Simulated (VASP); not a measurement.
# WSeS in VASP: single point with PBEsol+D4

Aim: the single point of WSeS with PBEsol+D4.

Everything below comes from runs of VASP 6.6.1. Logs are shortened: lines on timing, memory, paths and dates and some standing lists are left out, and cuts for length are marked.

## Step 1: The cell of the first run

The cell holds a slab with vacuum, 3 atoms: a = 3.184 Å, b = 3.184 Å, c = 21.400 Å, α = 90.00°, β = 90.00°, γ = 120.00°.

## Step 2: Single point, PBEsol+D4

Contents of INCAR:

```
SYSTEM = WSeS
PREC = Accurate
ENCUT = 400
EDIFF = 1E-6
ISMEAR = 0
SIGMA = 0.04
LREAL = .FALSE.
LASPH = .TRUE.
NELM = 120
ALGO = Normal
ISIF = 2
LWAVE = .FALSE.
LCHARG = .TRUE.
LDIPOL = .TRUE.
IDIPOL = 3
DIPOL = 0.5 0.5 0.425
GGA = PS
IVDW = 13
LELF = .TRUE.
LVHAR = .TRUE.
LVACPOTAV = .TRUE.
NBANDS = 20
GGA_COMPAT = .FALSE.
NELMDL = -8
```

Contents of KPOINTS:

```
regular mesh
0
G
  12 12 1
  0 0 0
```

Contents of POSCAR:

```
WSeS
1.0
    3.1835515679      0.0000000000      0.0000000000
   -1.5917757840      2.7570365321      0.0000000000
    0.0000000000      0.0000000000     21.4000000000
S W Se
1 1 1
Direct
    0.6666666667      0.3333333333      0.3507718543
    0.3333333333      0.6666666667      0.4227556312
    0.6666666667      0.3333333333      0.5027439244
```

Potentials or basis: VASP PAW PBE potentials, release 64 (S, W_sv, Se).

On the command line:

```bash
$ cat potpaw_PBE.64/S/POTCAR potpaw_PBE.64/W_sv/POTCAR potpaw_PBE.64/Se/POTCAR > POTCAR
$ mpirun -np 1 vasp_std > vasp.out
```

OUTCAR:

```text
SYSTEM = WSeS
   PREC = Accurate
   ENCUT = 400
   EDIFF = 1E-6
   ISMEAR = 0
   LREAL = .FALSE.
   LASPH = .TRUE.
   NELM = 120
   ISIF = 2
   GGA = PS
   IVDW = 13
   NELMDL = -8

 ion  position               nearest neighbor table
   1  0.667  0.333  0.351-   2 2.40   2 2.40   2 2.40
   2  0.333  0.667  0.423-   1 2.40   1 2.40   1 2.40   3 2.51   3 2.51   3 2.51
   3  0.667  0.333  0.503-   2 2.51   2 2.51   2 2.51

  LATTYP: Found a hexagonal cell.
 ALAT       =     3.1835515679
 C/A-ratio  =     6.7220522563

  Lattice vectors:

 A1 = (   3.1835515679,   0.0000000000,   0.0000000000)
 A2 = (  -1.5917757840,   2.7570365321,   0.0000000000)
 A3 = (   0.0000000000,   0.0000000000,  21.4000000000)

Analysis of symmetry for initial positions (statically):
=====================================================================
 Subroutine PRICEL returns:
 Original cell was already a primitive cell.

 Routine SETGRP: Setting up the symmetry group for a
 hexagonal supercell.

 Subroutine GETGRP returns: Found  6 space group operations
 (whereof  6 operations were pure point group operations)
 out of a pool of 24 trial point group operations.

The static configuration has the point symmetry C_3v.

Analysis of symmetry for dynamics (positions and initial velocities):
=====================================================================
 Subroutine PRICEL returns:
 Original cell was already a primitive cell.

 Routine SETGRP: Setting up the symmetry group for a
 hexagonal supercell.

 Subroutine GETGRP returns: Found  6 space group operations
 (whereof  6 operations were pure point group operations)
 out of a pool of 24 trial point group operations.

The dynamic configuration has the point symmetry C_3v.

 Subroutine INISYM returns: Found  6 space group operations
 (whereof  6 operations are pure point group operations),
 and found     1 'primitive' translations

----------------------------------------------------------------------------------------

                                     Primitive cell

  volume of cell :     187.8314

  direct lattice vectors                    reciprocal lattice vectors
     3.183551568  0.000000000  0.000000000     0.314114591  0.181354144  0.000000000
    -1.591775784  2.757036532  0.000000000     0.000000000  0.362708288  0.000000000
     0.000000000  0.000000000 21.400000000     0.000000000  0.000000000  0.046728972

  length of vectors
     3.183551568  3.183551568 21.400000000     0.362708288  0.362708288  0.046728972

  position of ions in fractional coordinates (direct lattice)
     0.666666667  0.333333333  0.350771854
     0.333333333  0.666666667  0.422755631
     0.666666667  0.333333333  0.502743924

  ion indices of the primitive-cell ions
   primitive index   ion index
                 1           1
                 2           2
                 3           3

----------------------------------------------------------------------------------------

 KPOINTS: regular mesh

Automatic generation of k-mesh.
 Grid dimensions read from file:
 generate k-points for:   12   12    1

 Generating k-lattice:

  Cartesian coordinates                     Fractional coordinates (reciprocal lattice)
     0.026176216  0.015112845  0.000000000     0.083333333  0.000000000  0.000000000
     0.000000000  0.030225691  0.000000000     0.000000000  0.083333333  0.000000000
     0.000000000  0.000000000  0.046728972     0.000000000  0.000000000  1.000000000

  Length of vectors
     0.030225691  0.030225691  0.046728972

  Shift w.r.t. Gamma in fractional coordinates (k-lattice)
     0.000000000  0.000000000  0.000000000

 Subroutine IBZKPT returns following result:
 ===========================================

 Found     19 irreducible k-points:

 Following reciprocal coordinates:
            Coordinates               Weight
  0.000000  0.000000  0.000000      1.000000
  0.083333  0.000000  0.000000      6.000000
  0.166667 -0.000000  0.000000      6.000000
  0.250000  0.000000  0.000000      6.000000
  0.333333 -0.000000  0.000000      6.000000
  0.416667  0.000000  0.000000      6.000000
[... 11 lines left out ...]
  0.333333  0.250000  0.000000     12.000000
  0.333333  0.333333  0.000000      2.000000
   k-points           NKPTS =     19   k-points in BZ     NKDIM =     19   number of bands    NBANDS=     20
   number of dos      NEDOS =    301   number of ions     NIONS =      3
   total plane-waves  NPLWV =  80640
   dimension x,y,z NGX =    24 NGY =   24 NGZ =  140
   dimension x,y,z NGXF=    48 NGYF=   48 NGZF=  280
   ions per type =               1   1   1
   NGX,Y,Z   is equivalent  to a cutoff of  12.53, 12.53, 10.88 a.u.
   NGXF,Y,Z  is equivalent  to a cutoff of  25.07, 25.07, 21.75 a.u.
 SYSTEM =  WSeS
   PREC   = accura    normal or accurate (medium, high low for compatibility)
   ISTART =      0    job   : 0-new  1-cont  2-samecut
   ICHARG =      2    charge: 1-file 2-atom 10-const
   ISPIN  =      1    spin polarized calculation?
   LNONCOLLINEAR =      F non collinear calculations
   LSORBIT =      F    spin-orbit coupling
   LASPH  =      T    aspherical Exc in radial PAW
   ENCUT  =  400.0 eV  29.40 Ry    5.42 a.u.   5.19  5.19 34.90*2*pi/ulx,y,z
   NELM   =    120;   NELMIN=  2; NELMDL= -8     # of ELM steps
   EDIFF  = 0.1E-05   stopping-criterion for ELM
   LREAL  =      F    real-space projection
   EDIFFG = 0.1E-04   stopping-criterion for IOM
   NSW    =      0    number of steps for IOM
   IBRION =     -1    ionic relax: 0-MD 1-quasi-New 2-CG
   NFREE  =      0    steps in history (QN), initial steepest desc. (CG)
   ISIF   =      2    stress and relaxation
   ISYM   =      2    0-nonsym 1-usesym 2-fastsym
   POTIM  = 0.5000    time-step for ionic-motion
   TEBEG  =    0.0;   TEEND  =   0.0 temperature during run
   PSTRESS=    0.0 pullay stress
   NELECT =      26.0000    total number of electrons
   NUPDOWN=      -1.0000    fix difference up-down
   EMIN   =  10.00;   EMAX   =-10.00  energy-range for DOS
   EFERMI =   0.00;   METHOD = LEGACY
   ISMEAR =     0;   SIGMA  =   0.04  broadening in eV -4-tet -1-fermi 0-gaus
   EFERMI_NEDOS =   21; number of points for ismear=-14 and -15
   IALGO  =     38    algorithm
   IMIX   =      4    mixing-type and parameters
     AMIX     =   0.40;   BMIX     =  1.00
     AMIX_MAG =   1.60;   BMIX_MAG =  1.00
  volume/ion in A,a.u.               =      62.61       422.52
  Fermi-wavevector in a.u.,A,eV,Ry     =   0.846857  1.600327  9.757638  0.717166
  Thomas-Fermi vector in A             =   1.962270
   LORBIT       =      0    0 simple, 1 ext, 2 COOP (PROOUT), +10 PAW based schemes
   GGA     = PS    functional components
   LHFCALC =     F    Hartree Fock is set to
   AEXX    =    0.0000 exact exchange contribution
   IVDW    =    13    specifies the selected vdW correction
   LEPSILON=     F    determine dielectric tensor
   LRPA    =     F    only Hartree local field effects (RPA)
 non-spin polarized calculation
 Gauss-broadening in eV      SIGMA  =   0.04
  energy-cutoff  :      400.00
  volume of cell :      187.83
 maximum number of plane-waves:      3445
 NGX is ok and might be reduce to    24
   NGX = 11   NGY = 11   NGZ = 69

 number of electron      26.0000002 magnetization

 dipolmoment           0.000000      0.000000     -0.033115 electrons x Angstroem

 Free energy of the ion-electron system (eV)
  ---------------------------------------------------
  ext. energy  EPLUGINS =         0.00000000
  ---------------------------------------------------
  free energy    TOTEN  =       -24.20660598 eV

  energy without entropy =      -24.20660598  energy(sigma->0) =      -24.20660598

 E-fermi :  -1.5777     XC(G=0):  -3.7727

 val. band max:       -1.8902084517   @ k =   0.3333   0.3333   0.0000
 cond. band min:      -0.0923191354   @ k =   0.1667   0.1667   0.0000
 fundamental gap:      1.7978893164
 Fermi energy:        -1.5776703323

 k-point     1 :       0.0000    0.0000    0.0000
  band No.  band energies     occupation
      1     -75.7537      2.00000
      2     -40.0468      2.00000
      3     -39.8456      2.00000
      4     -39.8456      2.00000
      5     -16.8959      2.00000
      6     -15.3175      2.00000
[... 12 lines left out ...]
     19       3.4391      0.00000
     20       3.5528      0.00000

 k-point     2 :       0.0833    0.0000    0.0000
  band No.  band energies     occupation
      1     -75.7526      2.00000
      2     -40.0426      2.00000
      3     -39.8686      2.00000
      4     -39.8510      2.00000
      5     -16.7783      2.00000
      6     -15.2638      2.00000
[... 12 lines left out ...]
     19       3.6725      0.00000
     20       3.7596      0.00000

 k-point     3 :       0.1667   -0.0000    0.0000
  band No.  band energies     occupation
      1     -75.7495      2.00000
      2     -40.0309      2.00000
      3     -39.9308      2.00000
      4     -39.8655      2.00000
      5     -16.4413      2.00000
      6     -15.1106      2.00000
[... 12 lines left out ...]
     19       4.0849      0.00000
     20       4.2426      0.00000

 k-point     4 :       0.2500    0.0000    0.0000
  band No.  band energies     occupation
      1     -75.7453      2.00000
      2     -40.0157      2.00000
      3     -40.0140      2.00000
      4     -39.8852      2.00000
      5     -15.9335      2.00000
      6     -14.8841      2.00000
[... 12 lines left out ...]
     19       4.6832      0.00000
     20       4.8441      0.00000

 k-point     5 :       0.3333   -0.0000    0.0000
  band No.  band energies     occupation
      1     -75.7411      2.00000
      2     -40.0975      2.00000
      3     -39.9990      2.00000
      4     -39.9049      2.00000
      5     -15.3461      2.00000
      6     -14.6316      2.00000
[... 12 lines left out ...]
     19       5.0000      0.00000
     20       5.3810      0.00000

 k-point     6 :       0.4167    0.0000    0.0000
  band No.  band energies     occupation
      1     -75.7380      2.00000
      2     -40.1573      2.00000
      3     -39.9872      2.00000
      4     -39.9192      2.00000
      5     -14.8375      2.00000
      6     -14.4230      2.00000
[... 12 lines left out ...]
     19       5.2832      0.00000
     20       5.5634      0.00000

 k-point     7 :       0.5000    0.0000    0.0000
  band No.  band energies     occupation
      1     -75.7368      2.00000
      2     -40.1790      2.00000
      3     -39.9829      2.00000
      4     -39.9245      2.00000
      5     -14.6284      2.00000
      6     -14.3377      2.00000
[... 12 lines left out ...]
     19       5.5143      0.00000
     20       5.7139      0.00000
[... 162 lines left out ...]
 k-point    15 :       0.3333    0.1667    0.0000
  band No.  band energies     occupation
      1     -75.7368      2.00000
      2     -40.1374      2.00000
      3     -39.9830      2.00000
      4     -39.9676      2.00000
      5     -14.6608      2.00000
      6     -14.3263      2.00000
[... 12 lines left out ...]
     19       5.9649      0.00000
     20       6.5326      0.00000

 k-point    16 :       0.4167    0.1667    0.0000
  band No.  band energies     occupation
      1     -75.7359      2.00000
      2     -40.1518      2.00000
      3     -39.9792      2.00000
      4     -39.9767      2.00000
      5     -14.4785      2.00000
      6     -14.2441      2.00000
[... 12 lines left out ...]
     19       6.4598      0.00000
     20       6.9953      0.00000

 k-point    17 :       0.2500    0.2500    0.0000
  band No.  band energies     occupation
      1     -75.7368      2.00000
      2     -40.1177      2.00000
      3     -39.9879      2.00000
      4     -39.9830      2.00000
      5     -14.6714      2.00000
      6     -14.3223      2.00000
[... 12 lines left out ...]
     19       5.9757      0.00000
     20       6.3167      0.00000

 k-point    18 :       0.3333    0.2500    0.0000
  band No.  band energies     occupation
      1     -75.7353      2.00000
      2     -40.1216      2.00000
      3     -40.0215      2.00000
      4     -39.9771      2.00000
      5     -14.3921      2.00000
      6     -14.1866      2.00000
[... 12 lines left out ...]
     19       5.6930      0.00000
     20       7.0061      0.00000

 k-point    19 :       0.3333    0.3333    0.0000
  band No.  band energies     occupation
      1     -75.7347      2.00000
      2     -40.0950      2.00000
      3     -40.0620      2.00000
      4     -39.9749      2.00000
      5     -14.2946      2.00000
      6     -14.1278      2.00000
[... 12 lines left out ...]
     19       5.0811      0.00000
     20       7.2869      0.00000

------------------------ aborting loop because EDIFF is reached ----------------------------------------

  DFT-D4 for vdW energy calculation

  Edisp (eV):   -0.55786

  FORCE on cell =-STRESS in cart. coord.  units (eV):
  Direction    XX          YY          ZZ          XY          YZ          ZX
  --------------------------------------------------------------------------------------
  -------------------------------------------------------------------------------------
  Total       0.26968     0.26968     0.13802    -0.00000     0.00000    -0.00000
  in kB       2.30031     2.30031     1.17728    -0.00000     0.00000    -0.00000
  external pressure =        1.93 kB  Pullay stress =        0.00 kB

 VOLUME and BASIS-vectors are now :
 -----------------------------------------------------------------------------
  energy-cutoff  :      400.00
  volume of cell :      187.83
      direct lattice vectors                 reciprocal lattice vectors
     3.183551568  0.000000000  0.000000000     0.314114591  0.181354144  0.000000000
    -1.591775784  2.757036532  0.000000000     0.000000000  0.362708288  0.000000000
     0.000000000  0.000000000 21.400000000     0.000000000  0.000000000  0.046728972

 POSITION                                       TOTAL-FORCE (eV/Angst)
 -----------------------------------------------------------------------------------
      1.59178      0.91901      7.50652         0.000000      0.000000     -0.014013
     -0.00000      1.83802      9.04697        -0.000000      0.000000     -0.066677
      1.59178      0.91901     10.75872         0.000000     -0.000000      0.080691
 -----------------------------------------------------------------------------------
    total drift:                                0.000000      0.000000     -0.000060

  FREE ENERGIE OF THE ION-ELECTRON SYSTEM (eV)
  ---------------------------------------------------
  free  energy   TOTEN  =       -24.7644699260 eV

  energy  without entropy=      -24.7644699260  energy(sigma->0) =      -24.76446993

 vacuum level on the upper side and lower side of the slab         3.190         3.873
```

It took 1.9 min on 1 thread of Intel Xeon 8481C, shared host; peak memory 0.28 GiB.

What came out:

```yaml
Free_energy: -24.7645 eV
Largest_force: 0.081 eV/Å
Band_gap_on_the_k_mesh: 1.80 eV (least direct gap 1.93 eV)
Dispersion_energy_per_atom: -0.186 eV
```

Forces on the atoms (eV/Å):
```
S    0.000  0.000 -0.014
W    0.000  0.000 -0.067
Se   0.000  0.000  0.081
```

Caveat: the PAW data sets were made with another functional, which shifts forces and pressure a little; spin-orbit coupling is left out, which moves the levels of the heavy elements.
